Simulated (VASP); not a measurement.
# Al3Si2F (P3m1) in VASP: a series of runs, part 2 of 2

VASP 6.6.1. Earlier steps stand in the parts before.

### 3 Single point, PBE

This run uses another cell than the first one, of 28.91 Å³/atom.

Contents of INCAR:

```
SYSTEM = Al3Si2F
ALGO = Normal ; EDIFF = 1E-6
ENCUT = 600 ; GGA = PE
GGA_COMPAT = .FALSE. ; ISIF = 2
ISMEAR = 0 ; LASPH = .TRUE.
LCHARG = .TRUE. ; LELF = .TRUE.
LREAL = .FALSE. ; LVHAR = .TRUE.
LWAVE = .FALSE. ; NBANDS = 21
NELM = 120 ; PREC = Accurate
SIGMA = 0.15
```

Contents of KPOINTS:

```
k-points
0
G
  3 3 2
  0 0 0
```

Contents of POSCAR:

```
Al3Si2F
1.0
    5.5536819737      0.0000000000      0.0000000000
   -2.7768409869      4.8096296738      0.0000000000
    0.0000000000      0.0000000000      6.4939988522
Al Si F
3 2 1
Direct
    0.8368607781      0.1631392219      0.4314719230
    0.8368607781      0.6737215561      0.4314719230
    0.3262784439      0.1631392219      0.4314719230
    0.0000000000      0.0000000000      0.1189867488
    0.0000000000      0.0000000000      0.7301085135
    0.6666666667      0.3333333333      0.6234747386
```

Potentials or basis: VASP PAW PBE potentials, release 64 (Al, Si, F).

Started as:

```sh
$ cat potpaw_PBE.64/Al/POTCAR potpaw_PBE.64/Si/POTCAR potpaw_PBE.64/F/POTCAR > POTCAR
$ mpirun -np 1 vasp_std > vasp.out
```

OUTCAR:

```text
SYSTEM = Al3Si2F
   EDIFF = 1E-6
   ENCUT = 600
   GGA = PE
   ISIF = 2
   ISMEAR = 0
   LASPH = .TRUE.
   LREAL = .FALSE.
   NELM = 120
   PREC = Accurate

 ion  position               nearest neighbor table
   1  0.837  0.163  0.431-   6 2.06   5 2.49   4 2.57   3 2.72   2 2.72   3 2.84   2 2.84
   2  0.837  0.674  0.431-   6 2.06   5 2.49   4 2.57   3 2.72   1 2.72   3 2.84   1 2.84
   3  0.326  0.163  0.431-   6 2.06   5 2.49   4 2.57   1 2.72   2 2.72   1 2.84   2 2.84
   4  0.000  0.000  0.119-   5 2.53   1 2.57   3 2.57   2 2.57
   5  0.000  0.000  0.730-   1 2.49   3 2.49   2 2.49   4 2.53
   6  0.667  0.333  0.623-   3 2.06   1 2.06   2 2.06

  LATTYP: Found a hexagonal cell.
 ALAT       =     5.5536819737
 C/A-ratio  =     1.1693141384

  Lattice vectors:

 A1 = (   5.5536819737,   0.0000000000,   0.0000000000)
 A2 = (  -2.7768409869,   4.8096296738,   0.0000000000)
 A3 = (   0.0000000000,   0.0000000000,   6.4939988522)

Analysis of symmetry for initial positions (statically):
=====================================================================
 Subroutine PRICEL returns:
 Original cell was already a primitive cell.

 Routine SETGRP: Setting up the symmetry group for a
 hexagonal supercell.

 Subroutine GETGRP returns: Found  6 space group operations
 (whereof  6 operations were pure point group operations)
 out of a pool of 24 trial point group operations.

The static configuration has the point symmetry C_3v.

Analysis of symmetry for dynamics (positions and initial velocities):
=====================================================================
 Subroutine PRICEL returns:
 Original cell was already a primitive cell.

 Routine SETGRP: Setting up the symmetry group for a
 hexagonal supercell.

 Subroutine GETGRP returns: Found  6 space group operations
 (whereof  6 operations were pure point group operations)
[... 111 lines left out ...]
     AMIX_MAG =   1.60;   BMIX_MAG =  1.00
  volume/ion in A,a.u.               =      28.91       195.10
  Fermi-wavevector in a.u.,A,eV,Ry     =   0.846727  1.600083  9.754661  0.716947
  Thomas-Fermi vector in A             =   1.962121
   LORBIT       =      0    0 simple, 1 ext, 2 COOP (PROOUT), +10 PAW based schemes
   GGA     = PE    functional components
   LHFCALC =     F    Hartree Fock is set to
   AEXX    =    0.0000 exact exchange contribution
   IVDW    =     0    specifies the selected vdW correction
   LEPSILON=     F    determine dielectric tensor
   LRPA    =     F    only Hartree local field effects (RPA)
 non-spin polarized calculation
 Gauss-broadening in eV      SIGMA  =   0.15
  energy-cutoff  :      600.00
  volume of cell :      173.46
 maximum number of plane-waves:      5823
 NGX is ok and might be reduce to    48

 number of electron      24.0000007 magnetization

 Free energy of the ion-electron system (eV)
  ---------------------------------------------------
  ext. energy  EPLUGINS =         0.00000000
  ---------------------------------------------------
  free energy    TOTEN  =       -23.14701133 eV

  energy without entropy =      -23.11400643  energy(sigma->0) =      -23.13050888

 E-fermi :   1.7188     XC(G=0):  -7.1956

 val. band max:        1.6005483319   @ k =   0.3333   0.3333   0.0000
 cond. band min:       1.7891187762   @ k =   0.3333  -0.0000   0.0000
 fundamental gap:      0.1885704443
 Fermi energy:         1.7187615008

 k-point     1 :       0.0000    0.0000    0.0000
  band No.  band energies     occupation
      1     -23.7945      2.00000
      2      -7.7920      2.00000
      3      -5.9328      2.00000
      4      -5.8483      2.00000
      5      -5.8483      2.00000
      6      -4.5778      2.00000
[... 133 lines left out ...]
     20       7.0669      0.00000
     21       7.4134      0.00000

------------------------ aborting loop because EDIFF is reached ----------------------------------------

  FORCE on cell =-STRESS in cart. coord.  units (eV):
  Direction    XX          YY          ZZ          XY          YZ          ZX
  --------------------------------------------------------------------------------------
  -------------------------------------------------------------------------------------
  Total        0.2959319      0.2959319      0.1175244     -0.0000000      0.0000000      0.0000000
  in kB        2.7333642      2.7333642      1.0855098     -0.0000000      0.0000000      0.0000000
  external PRESSURE =       2.1840794 kB  Pullay stress =       0.0000000 kB

 VOLUME and BASIS-vectors are now :
 -----------------------------------------------------------------------------
  energy-cutoff  :      600.00
  volume of cell :      173.46
      direct lattice vectors                 reciprocal lattice vectors
     5.553681974  0.000000000  0.000000000     0.180060725  0.103958108  0.000000000
    -2.776840987  4.809629674  0.000000000     0.000000000  0.207916216  0.000000000
     0.000000000  0.000000000  6.493998852     0.000000000  0.000000000  0.153988324

 POSITION                                       TOTAL-FORCE (eV/Angst)
 -----------------------------------------------------------------------------------
      4.19465      0.78464      2.80198         0.012828     -0.007406     -0.005813
      2.77684      3.24035      2.80198        -0.000000      0.014812     -0.005813
      1.35904      0.78464      2.80198        -0.012828     -0.007406     -0.005813
      0.00000      0.00000      0.77270         0.000000     -0.000000      0.034774
      0.00000      0.00000      4.74132         0.000000     -0.000000     -0.028824
      2.77684      1.60321      4.04884         0.000000     -0.000000      0.011488
 -----------------------------------------------------------------------------------
    total drift:                               -0.000001      0.000000      0.000771

  FREE ENERGIE OF THE ION-ELECTRON SYSTEM (eV)
  ---------------------------------------------------
  free  energy   TOTEN  =       -23.1470113252 eV

  energy  without entropy=      -23.1140064281  energy(sigma->0) =      -23.13050888
```

OSZICAR:

```text
N       E                     dE             d eps       ncg     rms          rms(c)
DAV:   1     0.994879474048E+02    0.99488E+02   -0.92528E+03   252   0.984E+02
DAV:   2    -0.135157830678E+02   -0.11300E+03   -0.10818E+03   314   0.172E+02
DAV:   3    -0.245092296199E+02   -0.10993E+02   -0.10880E+02   312   0.549E+01
DAV:   4    -0.246805925032E+02   -0.17136E+00   -0.17117E+00   336   0.811E+00
DAV:   5    -0.246847345372E+02   -0.41420E-02   -0.41418E-02   382   0.116E+00    0.642E+00
DAV:   6    -0.232890298929E+02    0.13957E+01   -0.37512E+00   300   0.117E+01    0.299E+00
DAV:   7    -0.231530713478E+02    0.13596E+00   -0.62086E-01   302   0.419E+00    0.134E+00
DAV:   8    -0.231437989501E+02    0.92724E-02   -0.10062E-01   310   0.144E+00    0.555E-01
DAV:   9    -0.231461405772E+02   -0.23416E-02   -0.25510E-02   316   0.105E+00    0.256E-01
DAV:  10    -0.231458856478E+02    0.25493E-03   -0.54766E-03   305   0.594E-01    0.876E-02
DAV:  11    -0.231467486583E+02   -0.86301E-03   -0.16196E-03   287   0.214E-01    0.577E-02
DAV:  12    -0.231469359043E+02   -0.18725E-03   -0.37696E-04   297   0.140E-01    0.164E-02
DAV:  13    -0.231469975110E+02   -0.61607E-04   -0.73632E-05   292   0.520E-02    0.103E-02
DAV:  14    -0.231470104165E+02   -0.12906E-04   -0.27157E-05   302   0.338E-02    0.454E-03
DAV:  15    -0.231470113252E+02   -0.90862E-06   -0.33008E-06   295   0.141E-02
   1 F= -.23147011E+02 E0= -.23130509E+02  d E =-.330049E-01
```

Run time: 41 s. Hardware: 1 thread of Intel Xeon 8481C, shared host; peak memory 0.35 GiB.

Results:

```
Free energy            : -23.1470 eV
Pressure               : 0.2 GPa
Largest force          : 0.035 eV/Å
Band gap on the k mesh : zero (bands 12 and 13 overlap by 0.98 eV)
```

Forces on the atoms (eV/Å):
```
Al   0.013 -0.007 -0.006
Al   0.000  0.015 -0.006
Al  -0.013 -0.007 -0.006
Si   0.000  0.000  0.035
Si   0.000  0.000 -0.029
F    0.000  0.000  0.011
```

Stress tensor (GPa, compression positive):
```
0.27 0.00 0.00
0.00 0.27 0.00
0.00 0.00 0.11
```

Levels at points of the mesh, in eV from the Fermi level:
```tsv
k point	band 10	band 11	band 12	band 13	band 14	band 15
(0.00, 0.00, 0.00)	-1.88	-0.12	-0.12	0.70	0.70	2.18
(0.00, 0.00, 0.50)	-1.90	-0.85	-0.85	-0.67	0.44	0.44
```

Caveat: the k points lie up to 0.48 Å⁻¹ apart, too coarse for converged energies and pressures of a metal.

The gap in the log of VASP goes by the Fermi energy; the results here count the filled bands.